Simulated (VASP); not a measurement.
Here is a VASP 6.6.1 calculation.

INCAR

```
SYSTEM = In3SbAs2
PREC = Accurate
ENCUT = 520
EDIFF = 1E-7
ISMEAR = 0
SIGMA = 0.1
LREAL = .FALSE.
LASPH = .TRUE.
NELM = 80
ALGO = Fast
ISIF = 2
LWAVE = .FALSE.
LCHARG = .FALSE.
GGA = PE
NBANDS = 66
KPAR = 4
```

KPOINTS

```
Automatic mesh
0
G
  8 8 4
  0 0 0
```

POSCAR

```
In3SbAs2
1.0
    5.5328681963      0.0000000000      0.0000000000
    0.0000000000      5.5359920358      0.0000000000
    0.0000000000      0.0000000000     10.2919242784
In Sb As
6 2 4
Direct
    0.0000000000      0.0000000000      0.6815385641
    0.0000000000      0.0000000000      0.0005359435
    0.0000000000      0.0000000000      0.3191133957
    0.5000000000      0.5000000000      0.6808866043
    0.5000000000      0.5000000000      0.9994640565
    0.5000000000      0.5000000000      0.3184614359
    0.5000000000      0.0000000000      0.5585362965
    0.0000000000      0.5000000000      0.4414637035
    0.5000000000      0.0000000000      0.9622801706
    0.5000000000      0.0000000000      0.2102100711
    0.0000000000      0.5000000000      0.7897899289
    0.0000000000      0.5000000000      0.0377198294
```

Potentials or basis: VASP PAW PBE potentials, release 64 (In_d, Sb, As).

Launch:

```console
$ cat potpaw_PBE.64/In_d/POTCAR potpaw_PBE.64/Sb/POTCAR potpaw_PBE.64/As/POTCAR > POTCAR
$ mpirun -np 4 vasp_std > vasp.out
```

(1) Estimate the band gap on the k mesh.

(2) Estimate the largest force.

## Answers

(1) zero (bands 54 and 55 overlap by 2.82 eV).

(2) 0.028 eV/Å.

Caveat: spin-orbit coupling is left out, which moves the levels of the heavy elements.

The PBE single point behind this (12 atoms in its input) took 6.7 min of wall time on 4 MPI ranks of virtual AMD Turin. The host was shared with other jobs.
